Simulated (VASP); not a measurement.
# NbSiO4 (C2) in VASP: single point with r2SCAN

Aim: the single point of NbSiO4 with r2SCAN.

Program: VASP 6.6.1. These are calculated values, not measurements. Logs are shortened: lines on timing, memory, paths and dates and some standing lists are left out, and cuts for length are marked.

### Step 1. The cell of the first run

Symmetry: C2, No. 5, monoclinic system. Conventional cell: a = 12.683 Å, b = 3.799 Å, c = 6.627 Å, α = 90.00°, β = 107.90°, γ = 90.00°. O (site symmetry 1) has 1 Nb at 1.80 Å and 1 Si at 1.89 Å within 2.4 Å. Within 2.5 Å of O (site symmetry 1) lie 3 Si at 1.92 to 2.10 Å and 1 Nb at 2.22 Å. Within 2.6 Å of O (site symmetry 1) lie 2 Nb at 1.94 to 2.00 Å and 1 Si at 2.13 Å and 2 O at 2.50 to 2.59 Å. Within 2.5 Å of O (site symmetry 1) lie 2 Nb at 1.91 to 2.34 Å and 1 Si at 1.93 Å. Nb (site symmetry 1) has 6 O at 1.80 to 2.34 Å within 2.4 Å. Si (site symmetry 1) has 6 O at 1.89 to 2.13 Å within 2.5 Å.

### Step 2. Single point, r2SCAN

POSCAR reads:

```
NbSiO4
1.0
    0.0000000000      3.7991350000      0.0000000000
    6.3417430000     -1.8995670000      0.0000000000
    2.0368420000      0.0000000000     -6.3061870000
O Nb Si
8 2 2
Direct
    0.1134400000      0.2746800000      0.4853000000
    0.8387600000      0.7253200000      0.5147000000
    0.2531300000      0.5188600000      0.8539000000
    0.7342700000      0.4811400000      0.1461000000
    0.3711600000      0.7249200000      0.2010000000
    0.6462400000      0.2750800000      0.7990000000
    0.0801300000      0.1096600000      0.1391000000
    0.9704700000      0.8903400000      0.8609000000
    0.1031700000      0.2063400000      0.7694600000
    0.8968300000      0.7936600000      0.2305400000
    0.2047900000      0.3942200000      0.1864500000
    0.8105700000      0.6057800000      0.8135500000
```

INCAR.step1 reads:

```
PREC = Accurate
ENCUT = 660
ISMEAR = -1
SIGMA = 0.0522
LREAL = F
LASPH = T
NELM = 120
NBANDS = 53
GGA = PE
ALGO = Normal
EDIFF = 1E-5
LWAVE = T
LCHARG = F
GGA_COMPAT = F
```

INCAR.step2 reads:

```
PREC = Accurate
ENCUT = 660
EDIFF = 1E-6
ISMEAR = -1
SIGMA = 0.0522
LREAL = F
LASPH = T
NELM = 120
ALGO = Normal
ISIF = 2
LWAVE = F
LCHARG = F
METAGGA = R2SCAN
LMIXTAU = T
NBANDS = 53
ISTART = 1
GGA_COMPAT = F
```

KPOINTS reads:

```
regular mesh
0
Gamma
  5 5 3
```

Potentials or basis: VASP PAW PBE potentials, release 64 (O, Nb_sv, Si).

The run is started by

```console
$ cat potpaw_PBE.64/O/POTCAR potpaw_PBE.64/Nb_sv/POTCAR potpaw_PBE.64/Si/POTCAR > POTCAR
$ cp INCAR.step1 INCAR
$ mpirun -np 1 vasp_std > vasp.out
$ cp INCAR.step2 INCAR
$ mpirun -np 1 vasp_std > vasp.out
```

OUTCAR:

```text
PREC = Accurate
   ENCUT = 660
   EDIFF = 1E-6
   ISMEAR = -1
   LREAL = F
   LASPH = T
   NELM = 120
   ISIF = 2
   METAGGA = R2SCAN
   ISTART = 1

 ion  position               nearest neighbor table
   1  0.113  0.275  0.485-   9 1.80  11 1.89
   2  0.839  0.725  0.515-  10 1.80  12 1.89
   3  0.253  0.519  0.854-  12 1.92  12 2.02  11 2.10   9 2.22
   4  0.734  0.481  0.146-  11 1.92  11 2.02  12 2.10  10 2.22
   5  0.371  0.725  0.201-  10 1.94  10 2.00  11 2.13
   6  0.646  0.275  0.799-   9 1.94   9 2.00  12 2.13
   7  0.080  0.110  0.139-  10 1.91  11 1.93   9 2.34
   8  0.970  0.890  0.861-   9 1.91  12 1.93  10 2.34
   9  0.103  0.206  0.769-   1 1.80   8 1.91   6 1.94   6 2.00   3 2.22   7 2.34
  10  0.897  0.794  0.231-   2 1.80   7 1.91   5 1.94   5 2.00   4 2.22   8 2.34
  11  0.205  0.394  0.186-   1 1.89   4 1.92   7 1.93   4 2.02   3 2.10   5 2.13  12 3.08  12 3.08

  12  0.811  0.606  0.814-   2 1.89   3 1.92   8 1.93   3 2.02   4 2.10   6 2.13  11 3.08  11 3.08

  LATTYP: Found a base centered monoclinic cell.
 ALAT       =    12.6834860000
 B/A-ratio  =     0.2995339767
 C/A-ratio  =     0.5224879916
 COS(beta)  =    -0.3073564945

  Lattice vectors:

 A1 = (  -6.3417430000,  -1.8995680000,   0.0000000000)
 A2 = (  -6.3417430000,   1.8995670000,   0.0000000000)
 A3 = (   2.0368420000,   0.0000000000,  -6.3061870000)

Analysis of symmetry for initial positions (statically):
=====================================================================
 Subroutine PRICEL returns:
 Original cell was already a primitive cell.

 Routine SETGRP: Setting up the symmetry group for a
 base centered monoclinic supercell.

 Subroutine GETGRP returns: Found  2 space group operations
 (whereof  2 operations were pure point group operations)
 out of a pool of  4 trial point group operations.

The static configuration has the point symmetry C_2 .

Analysis of symmetry for dynamics (positions and initial velocities):
=====================================================================
 Subroutine PRICEL returns:
 Original cell was already a primitive cell.

 Routine SETGRP: Setting up the symmetry group for a
 base centered monoclinic supercell.

 Subroutine GETGRP returns: Found  2 space group operations
 (whereof  2 operations were pure point group operations)
 out of a pool of  4 trial point group operations.

The dynamic configuration has the point symmetry C_2 .

 Subroutine INISYM returns: Found  2 space group operations
 (whereof  2 operations are pure point group operations),
 and found     1 'primitive' translations

----------------------------------------------------------------------------------------

                                     Primitive cell

  volume of cell :     151.9358

  direct lattice vectors                    reciprocal lattice vectors
     0.000000000  3.799135000  0.000000000     0.078842657  0.263217811  0.025465473
     6.341743000 -1.899567000  0.000000000     0.157685356  0.000000000  0.050930960
     2.036842000  0.000000000 -6.306187000     0.000000000  0.000000000 -0.158574429

  length of vectors
     3.799135000  6.620125306  6.626969127     0.275949762  0.165706469  0.158574429

  position of ions in fractional coordinates (direct lattice)
     0.113440000  0.274680000  0.485300000
     0.838760000  0.725320000  0.514700000
     0.253130000  0.518860000  0.853900000
     0.734270000  0.481140000  0.146100000
     0.371160000  0.724920000  0.201000000
     0.646240000  0.275080000  0.799000000
     0.080130000  0.109660000  0.139100000
     0.970470000  0.890340000  0.860900000
     0.103170000  0.206340000  0.769460000
     0.896830000  0.793660000  0.230540000
     0.204790000  0.394220000  0.186450000
     0.810570000  0.605780000  0.813550000

  ion indices of the primitive-cell ions
   primitive index   ion index
                 1           1
                 2           2
                 3           3
                 4           4
                 5           5
                 6           6
                 7           7
                 8           8
                 9           9
                10          10
                11          11
                12          12

----------------------------------------------------------------------------------------

 KPOINTS: regular mesh

Automatic generation of k-mesh.
 Grid dimensions read from file:
 generate k-points for:    5    5    3

 Generating k-lattice:

  Cartesian coordinates                     Fractional coordinates (reciprocal lattice)
     0.015768531  0.052643562  0.005093095     0.200000000  0.000000000  0.000000000
     0.031537071  0.000000000  0.010186192     0.000000000  0.200000000  0.000000000
     0.000000000  0.000000000 -0.052858143     0.000000000  0.000000000  0.333333333

  Length of vectors
     0.055189952  0.033141294  0.052858143

  Shift w.r.t. Gamma in fractional coordinates (k-lattice)
     0.000000000  0.000000000  0.000000000

 Subroutine IBZKPT returns following result:
 ===========================================

 Found     24 irreducible k-points:

 Following reciprocal coordinates:
            Coordinates               Weight
  0.000000  0.000000  0.000000      1.000000
  0.200000  0.000000  0.000000      4.000000
  0.400000 -0.000000  0.000000      4.000000
  0.000000  0.200000 -0.000000      2.000000
  0.200000  0.200000  0.000000      4.000000
  0.400000  0.200000  0.000000      4.000000
[... 16 lines left out ...]
  0.200000 -0.400000  0.333333      4.000000
  0.000000 -0.200000  0.333333      2.000000
   k-points           NKPTS =     24   k-points in BZ     NKDIM =     24   number of bands    NBANDS=     53
   number of dos      NEDOS =    301   number of ions     NIONS =     12
   total plane-waves  NPLWV = 100352
   dimension x,y,z NGX =    32 NGY =   56 NGZ =   56
   dimension x,y,z NGXF=    64 NGYF=  112 NGZF=  112
   ions per type =               8   2   2
   NGX,Y,Z   is equivalent  to a cutoff of  14.00, 14.06, 14.05 a.u.
   NGXF,Y,Z  is equivalent  to a cutoff of  28.01, 28.13, 28.10 a.u.
 SYSTEM =  unknown system
   PREC   = accura    normal or accurate (medium, high low for compatibility)
   ISTART =      1    job   : 0-new  1-cont  2-samecut
   ICHARG =      0    charge: 1-file 2-atom 10-const
   ISPIN  =      1    spin polarized calculation?
   LNONCOLLINEAR =      F non collinear calculations
   LSORBIT =      F    spin-orbit coupling
   LASPH  =      T    aspherical Exc in radial PAW
   ENCUT  =  660.0 eV  48.51 Ry    6.96 a.u.   7.96 13.87 13.88*2*pi/ulx,y,z
   NELM   =    120;   NELMIN=  2; NELMDL=  0     # of ELM steps
   EDIFF  = 0.1E-05   stopping-criterion for ELM
   LREAL  =      F    real-space projection
   EDIFFG = 0.1E-04   stopping-criterion for IOM
   NSW    =      0    number of steps for IOM
   IBRION =     -1    ionic relax: 0-MD 1-quasi-New 2-CG
   NFREE  =      0    steps in history (QN), initial steepest desc. (CG)
   ISIF   =      2    stress and relaxation
   ISYM   =      2    0-nonsym 1-usesym 2-fastsym
   POTIM  = 0.5000    time-step for ionic-motion
   TEBEG  =    0.0;   TEEND  =   0.0 temperature during run
   PSTRESS=    0.0 pullay stress
   NELECT =      82.0000    total number of electrons
   NUPDOWN=      -1.0000    fix difference up-down
   EMIN   =  10.00;   EMAX   =-10.00  energy-range for DOS
   EFERMI =   0.00;   METHOD = LEGACY
   ISMEAR =    -1;   SIGMA  =   0.05  broadening in eV -4-tet -1-fermi 0-gaus
   EFERMI_NEDOS =   21; number of points for ismear=-14 and -15
   IALGO  =     38    algorithm
   IMIX   =      4    mixing-type and parameters
     AMIX     =   0.40;   BMIX     =  1.00
     AMIX_MAG =   1.60;   BMIX_MAG =  1.00
  volume/ion in A,a.u.               =      12.66        85.44
  Fermi-wavevector in a.u.,A,eV,Ry     =   1.332885  2.518788 24.171875  1.776583
  Thomas-Fermi vector in A             =   2.461786
   LORBIT       =      0    0 simple, 1 ext, 2 COOP (PROOUT), +10 PAW based schemes
   METAGGA = R2SCAN    functional components
   LHFCALC =     F    Hartree Fock is set to
   AEXX    =    0.0000 exact exchange contribution
   IVDW    =     0    specifies the selected vdW correction
   LEPSILON=     F    determine dielectric tensor
   LRPA    =     F    only Hartree local field effects (RPA)
 non-spin polarized calculation
  energy-cutoff  :      660.00
  volume of cell :      151.94
 maximum number of plane-waves:      5875
   NGX = 15   NGY = 27   NGZ = 27

 number of electron      82.0000008 magnetization

 Free energy of the ion-electron system (eV)
  ---------------------------------------------------
  ext. energy  EPLUGINS =         0.00000000
  ---------------------------------------------------
  free energy    TOTEN  =      -142.79552287 eV

  energy without entropy =     -142.74139282  energy(sigma->0) =     -142.76845784

 E-fermi :   7.1170     XC(G=0): -10.7826

 val. band max:        7.1116185946   @ k =   0.4000   0.2000   0.0000
 cond. band min:       7.1222913951   @ k =  -0.4000   0.2000   0.0000
 fundamental gap:      0.0106728005
 Fermi energy:         7.1170295035

 k-point     1 :       0.0000    0.0000    0.0000
  band No.  band energies     occupation
      1     -52.5421      2.00000
      2     -52.5322      2.00000
      3     -28.3440      2.00000
      4     -28.2167      2.00000
      5     -28.0393      2.00000
      6     -28.0289      2.00000
[... 45 lines left out ...]
     52      10.8442      0.00000
     53      11.0659      0.00000

 k-point     2 :       0.2000    0.0000    0.0000
  band No.  band energies     occupation
      1     -52.5401      2.00000
      2     -52.5302      2.00000
      3     -28.3405      2.00000
      4     -28.2141      2.00000
      5     -28.0487      2.00000
      6     -28.0388      2.00000
[... 1224 lines left out ...]
 k-point    24 :       0.0000   -0.2000    0.3333
  band No.  band energies     occupation
      1     -52.5420      2.00000
      2     -52.5323      2.00000
      3     -28.3400      2.00000
      4     -28.2195      2.00000
      5     -28.0391      2.00000
      6     -28.0316      2.00000
[... 45 lines left out ...]
     52      11.0832      0.00000
     53      11.9481      0.00000

------------------------ aborting loop because EDIFF is reached ----------------------------------------

  FORCE on cell =-STRESS in cart. coord.  units (eV):
  Direction    XX          YY          ZZ          XY          YZ          ZX
  --------------------------------------------------------------------------------------
  -------------------------------------------------------------------------------------
  Total      -11.9614749     -3.1229694     -7.1089081     -0.0000009     -0.0000002     -0.0849153
  in kB     -126.1348530    -32.9319991    -74.9640903     -0.0000100     -0.0000020     -0.8954400
  external PRESSURE =     -78.0103141 kB  Pullay stress =       0.0000000 kB

 VOLUME and BASIS-vectors are now :
 -----------------------------------------------------------------------------
  energy-cutoff  :      660.00
  volume of cell :      151.94
      direct lattice vectors                 reciprocal lattice vectors
     0.000000000  3.799135000  0.000000000     0.078842657  0.263217811  0.025465473
     6.341743000 -1.899567000  0.000000000     0.157685356  0.000000000  0.050930960
     2.036842000  0.000000000 -6.306187000     0.000000000  0.000000000 -0.158574429

 POSITION                                       TOTAL-FORCE (eV/Angst)
 -----------------------------------------------------------------------------------
      2.73043     -0.09080     -3.06039        -0.098849      0.366107      3.738490
      5.64816      1.80877     -3.24579         0.098849      0.366107     -3.738490
      5.02974     -0.02393     -5.38485         0.699001      0.124022     -0.390604
      3.34885      1.87563     -0.92133        -0.699001      0.124022      0.390604
      5.00666      0.03305     -1.26754        -1.311510     -0.670812      0.255577
      3.37192      1.93262     -5.03864         1.311510     -0.670812     -0.255577
      0.97876      0.09612     -0.87719         3.012115     -0.285686      0.263281
      7.39982      1.99569     -5.42900        -3.012115     -0.285687     -0.263281
      2.87582      0.00000     -4.85236         0.442133      0.403823     -1.208771
      5.50276      1.89957     -1.45383        -0.442133      0.403823      1.208771
      2.87981      0.02918     -1.17579        -0.666879      0.062547     -1.493327
      5.49877      1.92875     -5.13040         0.666879      0.062548      1.493327
 -----------------------------------------------------------------------------------
    total drift:                                0.000204      0.001380      0.000137

  FREE ENERGIE OF THE ION-ELECTRON SYSTEM (eV)
  ---------------------------------------------------
  free  energy   TOTEN  =      -142.7955228662 eV

  energy  without entropy=     -142.7413928185  energy(sigma->0) =     -142.76845784
```

Run time: 15 min. Hardware: 1 thread of Intel Xeon 6975P-C, shared host; peak memory 0.49 GiB.

What came out:

```yaml
Free_energy: -142.7955 eV
Pressure: -7.8 GPa
Largest_force: 3.758 eV/Å
Band_gap_on_the_k_mesh: zero (band 41 reaches 7.15 eV, above the bottom of band 42 at 6.98 eV)
```

Forces in eV/Å, atoms in the order of the input:
```
O   -0.099  0.366  3.738
O    0.099  0.366 -3.738
O    0.699  0.124 -0.391
O   -0.699  0.124  0.391
O   -1.312 -0.671  0.256
O    1.312 -0.671 -0.256
O    3.012 -0.286  0.263
O   -3.012 -0.286 -0.263
Nb   0.442  0.404 -1.209
Nb  -0.442  0.404  1.209
Si  -0.667  0.063 -1.493
Si   0.667  0.063  1.493
```

Levels at points of the mesh, in eV from the Fermi level:
```csv
k point,band 37,band 38,band 39,band 40,band 41,band 42,band 43,band 44,band 45,band 46
"(0.00, 0.00, 0.00)",-5.33,-5.15,-5.12,-4.80,-0.37,0.10,0.34,0.37,1.17,1.20
```

Caveat: the PAW data sets were made with another functional, which shifts forces and pressure a little.
